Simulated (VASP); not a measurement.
# Se (R-3) in VASP: single point with r2SCAN

Aim: the single point of Se with r2SCAN.

Everything below comes from runs of VASP 6.6.1. Logs are shortened: lines on timing, memory, paths and dates and some standing lists are left out, and cuts for length are marked.

**1. The cell of the first run**

It takes space group R-3 (No. 148, trigonal). The conventional cell has a = 11.408 Å, b = 11.408 Å, c = 4.477 Å, α = 90.00°, β = 90.00°, γ = 120.00°. Within 2.9 Å of Se (site symmetry 1) lie 2 Se at 2.19 Å.

**2. Single point, r2SCAN**

Input file POSCAR:

```
Se
1.0
    5.7038430000      3.2931190000      1.4922710000
   -5.7038430000      3.2931190000      1.4922710000
    0.0000000000     -6.5862280000      1.4922710000
Se
6
Direct
    0.5845000000      0.3510000000      0.2465000000
    0.2465000000      0.5845000000      0.3510000000
    0.3510000000      0.2465000000      0.5845000000
    0.4155000000      0.6490000000      0.7535000000
    0.7535000000      0.4155000000      0.6490000000
    0.6490000000      0.7535000000      0.4155000000
```

Input file INCAR.step1:

```
  PREC = Accurate
  ENCUT = 520
  ISMEAR = -1
  SIGMA = 0.1
  LREAL = False
  LASPH = True
  NELM = 100
  NBANDS = 27
  NELECT = 38.0
  GGA = PE
  ALGO = Normal
  EDIFF = 1E-4
  LWAVE = True
  LCHARG = False
  KPAR = 2
```

Input file INCAR.step2:

```
  PREC = Accurate
  ENCUT = 520
  EDIFF = 1E-6
  ISMEAR = -1
  SIGMA = 0.1
  LREAL = False
  LASPH = True
  NELM = 100
  ALGO = Normal
  ISIF = 2
  LWAVE = False
  LCHARG = False
  METAGGA = R2SCAN
  LMIXTAU = True
  NBANDS = 27
  NELECT = 38.0
  ISTART = 1
  KPAR = 2
```

Input file KPOINTS:

```
regular mesh
0
Gamma
  7 7 7
```

Potentials or basis: VASP PAW PBE potentials, release 64 (Se).

Command:

```bash
cat potpaw_PBE.64/Se/POTCAR > POTCAR
cp INCAR.step1 INCAR
mpirun -np 2 vasp_std > vasp.out
cp INCAR.step2 INCAR
mpirun -np 2 vasp_std > vasp.out
```

OUTCAR:

```text
PREC = Accurate
   ENCUT = 520
   EDIFF = 1E-6
   ISMEAR = -1
   LREAL = False
   LASPH = True
   NELM = 100
   ISIF = 2
   METAGGA = R2SCAN
   NELECT = 38.0
   ISTART = 1

 ion  position               nearest neighbor table
   1  0.584  0.351  0.246-   5 2.19   6 2.19
   2  0.246  0.584  0.351-   4 2.19   6 2.19
   3  0.351  0.246  0.584-   4 2.19   5 2.19
   4  0.416  0.649  0.754-   2 2.19   3 2.19
   5  0.754  0.416  0.649-   1 2.19   3 2.19
   6  0.649  0.754  0.416-   1 2.19   2 2.19

  LATTYP: Found a trigonal (rhomboedric) cell.
 ALAT       =     6.7531718810
 COS(alpha) =    -0.4267553659

  Lattice vectors:

 A1 = (   5.7038430000,   3.2931190000,   1.4922710000)
 A2 = (  -5.7038430000,   3.2931190000,   1.4922710000)
 A3 = (   0.0000000000,  -6.5862280000,   1.4922710000)

Analysis of symmetry for initial positions (statically):
=====================================================================
 Subroutine PRICEL returns:
 Original cell was already a primitive cell.

 Routine SETGRP: Setting up the symmetry group for a
 trigonal (rhombohedral) supercell.

 Subroutine GETGRP returns: Found  6 space group operations
 (whereof  6 operations were pure point group operations)
 out of a pool of 12 trial point group operations.

The static configuration has the point symmetry S_6 .

Analysis of symmetry for dynamics (positions and initial velocities):
=====================================================================
 Subroutine PRICEL returns:
 Original cell was already a primitive cell.

 Routine SETGRP: Setting up the symmetry group for a
 trigonal (rhombohedral) supercell.

 Subroutine GETGRP returns: Found  6 space group operations
 (whereof  6 operations were pure point group operations)
 out of a pool of 12 trial point group operations.

The dynamic configuration has the point symmetry S_6 .

 Subroutine INISYM returns: Found  6 space group operations
 (whereof  6 operations are pure point group operations),
 and found     1 'primitive' translations

----------------------------------------------------------------------------------------

                                     Primitive cell

  volume of cell :     168.1797

  direct lattice vectors                    reciprocal lattice vectors
     5.703843000  3.293119000  1.492271000     0.087660197  0.050610632  0.223373077
    -5.703843000  3.293119000  1.492271000    -0.087660197  0.050610632  0.223373077
     0.000000000 -6.586228000  1.492271000     0.000000000 -0.101221265  0.223373416

  length of vectors
     6.753171881  6.753171881  6.753167553     0.245237187  0.245237187  0.245237492

  position of ions in fractional coordinates (direct lattice)
     0.584500000  0.351000000  0.246500000
     0.246500000  0.584500000  0.351000000
     0.351000000  0.246500000  0.584500000
     0.415500000  0.649000000  0.753500000
     0.753500000  0.415500000  0.649000000
     0.649000000  0.753500000  0.415500000

  ion indices of the primitive-cell ions
   primitive index   ion index
                 1           1
                 2           2
                 3           3
                 4           4
                 5           5
                 6           6

----------------------------------------------------------------------------------------

 KPOINTS: regular mesh

Automatic generation of k-mesh.
 Grid dimensions read from file:
 generate k-points for:    7    7    7

 Generating k-lattice:

  Cartesian coordinates                     Fractional coordinates (reciprocal lattice)
     0.012522885  0.007230090  0.031910440     0.142857143  0.000000000  0.000000000
    -0.012522885  0.007230090  0.031910440     0.000000000  0.142857143  0.000000000
     0.000000000 -0.014460181  0.031910488     0.000000000  0.000000000  0.142857143

  Length of vectors
     0.035033884  0.035033884  0.035033927

  Shift w.r.t. Gamma in fractional coordinates (k-lattice)
     0.000000000  0.000000000  0.000000000

 Subroutine IBZKPT returns following result:
 ===========================================

 Found     60 irreducible k-points:

 Following reciprocal coordinates:
            Coordinates               Weight
  0.000000  0.000000  0.000000      1.000000
  0.142857  0.000000  0.000000      6.000000
  0.285714  0.000000  0.000000      6.000000
  0.428571  0.000000  0.000000      6.000000
  0.142857  0.142857  0.000000      6.000000
  0.285714  0.142857  0.000000      6.000000
[... 16 lines left out ...]
  0.142857  0.142857  0.142857      2.000000
  0.285714  0.142857  0.142857      6.000000
 [... further k-points ...]
   k-points           NKPTS =     60   k-points in BZ     NKDIM =     60   number of bands    NBANDS=     27
   number of dos      NEDOS =    301   number of ions     NIONS =      6
   total plane-waves  NPLWV = 125000
   dimension x,y,z NGX =    50 NGY =   50 NGZ =   50
   dimension x,y,z NGXF=   100 NGYF=  100 NGZF=  100
   ions per type =               6
   NGX,Y,Z   is equivalent  to a cutoff of  12.31, 12.31, 12.31 a.u.
   NGXF,Y,Z  is equivalent  to a cutoff of  24.62, 24.62, 24.62 a.u.
 SYSTEM =  unknown system
   PREC   = accura    normal or accurate (medium, high low for compatibility)
   ISTART =      1    job   : 0-new  1-cont  2-samecut
   ICHARG =      0    charge: 1-file 2-atom 10-const
   ISPIN  =      1    spin polarized calculation?
   LNONCOLLINEAR =      F non collinear calculations
   LSORBIT =      F    spin-orbit coupling
   LASPH  =      T    aspherical Exc in radial PAW
   ENCUT  =  520.0 eV  38.22 Ry    6.18 a.u.  12.56 12.56 12.56*2*pi/ulx,y,z
   NELM   =    100;   NELMIN=  2; NELMDL=  0     # of ELM steps
   EDIFF  = 0.1E-05   stopping-criterion for ELM
   LREAL  =      F    real-space projection
   EDIFFG = 0.1E-04   stopping-criterion for IOM
   NSW    =      0    number of steps for IOM
   IBRION =     -1    ionic relax: 0-MD 1-quasi-New 2-CG
   NFREE  =      0    steps in history (QN), initial steepest desc. (CG)
   ISIF   =      2    stress and relaxation
   ISYM   =      2    0-nonsym 1-usesym 2-fastsym
   POTIM  = 0.5000    time-step for ionic-motion
   TEBEG  =    0.0;   TEEND  =   0.0 temperature during run
   PSTRESS=    0.0 pullay stress
   NELECT =      38.0000    total number of electrons
   NUPDOWN=      -1.0000    fix difference up-down
   EMIN   =  10.00;   EMAX   =-10.00  energy-range for DOS
   EFERMI =   0.00;   METHOD = LEGACY
   ISMEAR =    -1;   SIGMA  =   0.10  broadening in eV -4-tet -1-fermi 0-gaus
   EFERMI_NEDOS =   21; number of points for ismear=-14 and -15
   IALGO  =     38    algorithm
   IMIX   =      4    mixing-type and parameters
     AMIX     =   0.40;   BMIX     =  1.00
     AMIX_MAG =   1.60;   BMIX_MAG =  1.00
  volume/ion in A,a.u.               =      28.03       189.16
  Fermi-wavevector in a.u.,A,eV,Ry     =   0.997114  1.884272 13.527410  0.994237
  Thomas-Fermi vector in A             =   2.129248
   LORBIT       =      0    0 simple, 1 ext, 2 COOP (PROOUT), +10 PAW based schemes
   METAGGA = R2SCAN    functional components
   LHFCALC =     F    Hartree Fock is set to
   AEXX    =    0.0000 exact exchange contribution
   IVDW    =     0    specifies the selected vdW correction
   LEPSILON=     F    determine dielectric tensor
   LRPA    =     F    only Hartree local field effects (RPA)
 non-spin polarized calculation
  energy-cutoff  :      520.00
  volume of cell :      168.18
 maximum number of plane-waves:      4583
 NGX is ok and might be reduce to    50

 number of electron      37.9999999 magnetization

 Free energy of the ion-electron system (eV)
  ---------------------------------------------------
  ext. energy  EPLUGINS =         0.00000000
  ---------------------------------------------------
  free energy    TOTEN  =       -75.90073023 eV

  energy without entropy =      -75.77264183  energy(sigma->0) =      -75.83668603

 E-fermi :   4.4777     XC(G=0):  -9.2819

 val. band max:        4.4626799746   @ k =   0.0000   0.0000   0.0000
 cond. band min:       4.4821631810   @ k =   0.1429  -0.1429  -0.4286
 fundamental gap:      0.0194832063
 Fermi energy:         4.4777030707

 k-point     1 :       0.0000    0.0000    0.0000
  band No.  band energies     occupation
      1     -15.4837      2.00000
      2     -13.5503      2.00000
      3     -13.5502      2.00000
      4     -10.3072      2.00000
      5     -10.3072      2.00000
      6      -7.6085      2.00000
[... 19 lines left out ...]
     26       8.9929      0.00000
     27       8.9938      0.00000

 k-point     2 :       0.1429    0.0000    0.0000
  band No.  band energies     occupation
      1     -15.4480      2.00000
      2     -13.5693      2.00000
      3     -13.5484      2.00000
      4     -10.2992      2.00000
      5     -10.2579      2.00000
      6      -7.6654      2.00000
[... 19 lines left out ...]
     26       8.6470      0.00000
     27       8.8558      0.00000

 k-point     3 :       0.2857    0.0000    0.0000
  band No.  band energies     occupation
      1     -15.3638      2.00000
      2     -13.6139      2.00000
      3     -13.5444      2.00000
      4     -10.2811      2.00000
      5     -10.1443      2.00000
      6      -7.8080      2.00000
[... 19 lines left out ...]
     26       8.5206      0.00000
     27       8.9697      0.00000

 k-point     4 :       0.4286    0.0000    0.0000
  band No.  band energies     occupation
      1     -15.2917      2.00000
      2     -13.6523      2.00000
      3     -13.5412      2.00000
      4     -10.2665      2.00000
      5     -10.0497      2.00000
      6      -7.9353      2.00000
[... 19 lines left out ...]
     26       9.1649      0.00000
     27       9.6097      0.00000
[... 516 lines left out ...]
      4     -10.3766      2.00000
      5      -9.9914      2.00000
      6      -7.4470      2.00000
[... 19 lines left out ...]
     26       8.3327      0.00000
     27       9.0215      0.00000

 k-point    23 :       0.1429    0.1429    0.1429
  band No.  band energies     occupation
      1     -15.3185      2.00000
      2     -13.5684      2.00000
      3     -13.5684      2.00000
      4     -10.1639      2.00000
      5     -10.1639      2.00000
      6      -7.9897      2.00000
[... 19 lines left out ...]
     26       9.3871      0.00000
     27       9.3879      0.00000

 k-point    24 :       0.2857    0.1429    0.1429
  band No.  band energies     occupation
      1     -15.2733      2.00000
      2     -13.6493      2.00000
      3     -13.5946      2.00000
      4     -10.1716      2.00000
      5     -10.0707      2.00000
      6      -7.9913      2.00000
[... 19 lines left out ...]
     26       9.2505      0.00000
     27       9.7085      0.00000

 [... further k-points ...]

------------------------ aborting loop because EDIFF is reached ----------------------------------------

  FORCE on cell =-STRESS in cart. coord.  units (eV):
  Direction    XX          YY          ZZ          XY          YZ          ZX
  --------------------------------------------------------------------------------------
  -------------------------------------------------------------------------------------
  Total       40.6759174     40.6759267     22.6169660     -0.0000014      0.0000505      0.0000000
  in kB      387.5024405    387.5025288    215.4623686     -0.0000130      0.0004813      0.0000000
  external PRESSURE =     330.1557793 kB  Pullay stress =       0.0000000 kB

 VOLUME and BASIS-vectors are now :
 -----------------------------------------------------------------------------
  energy-cutoff  :      520.00
  volume of cell :      168.18
      direct lattice vectors                 reciprocal lattice vectors
     5.703843000  3.293119000  1.492271000     0.087660197  0.050610632  0.223373077
    -5.703843000  3.293119000  1.492271000    -0.087660197  0.050610632  0.223373077
     0.000000000 -6.586228000  1.492271000     0.000000000 -0.101221265  0.223373416

 POSITION                                       TOTAL-FORCE (eV/Angst)
 -----------------------------------------------------------------------------------
      1.33185      1.45721      1.76386         2.847143      3.044955     -2.958245
     -1.92790      0.42482      1.76386        -4.060585      0.943211     -2.958245
      0.59605     -1.88201      1.76386         1.213442     -3.988186     -2.958245
     -1.33185     -1.45720      2.71295        -2.847143     -3.044955      2.958245
      1.92790     -0.42481      2.71295         4.060585     -0.943211      2.958245
     -0.59605      1.88202      2.71295        -1.213442      3.988186      2.958245
 -----------------------------------------------------------------------------------
    total drift:                               -0.000000      0.000000      0.000000

  FREE ENERGIE OF THE ION-ELECTRON SYSTEM (eV)
  ---------------------------------------------------
  free  energy   TOTEN  =       -75.9007302319 eV

  energy  without entropy=      -75.7726418256  energy(sigma->0) =      -75.83668603
```

Run time: 22 min. Hardware: 2 MPI ranks of Intel Xeon Platinum 8175M at 2.50GHz (Skylake/Cascade Lake), shared host; peak memory 0.49 GiB.

Results:

| Item | Value |
| --- | --- |
| Free energy | -75.9007 eV |
| Largest force | 5.112 eV/Å |

Forces in eV/Å, atoms in the order of the input:
```
Se   2.847  3.045 -2.958
Se  -4.061  0.943 -2.958
Se   1.213 -3.988 -2.958
Se  -2.847 -3.045  2.958
Se   4.061 -0.943  2.958
Se  -1.213  3.988  2.958
```

Caveat: the cell carries a net charge on a neutralising background, which shifts energy and pressure; the cell is charged against a uniform background, so pressure and absolute levels hang on convention; the PAW data sets were made with another functional, which shifts forces and pressure a little.
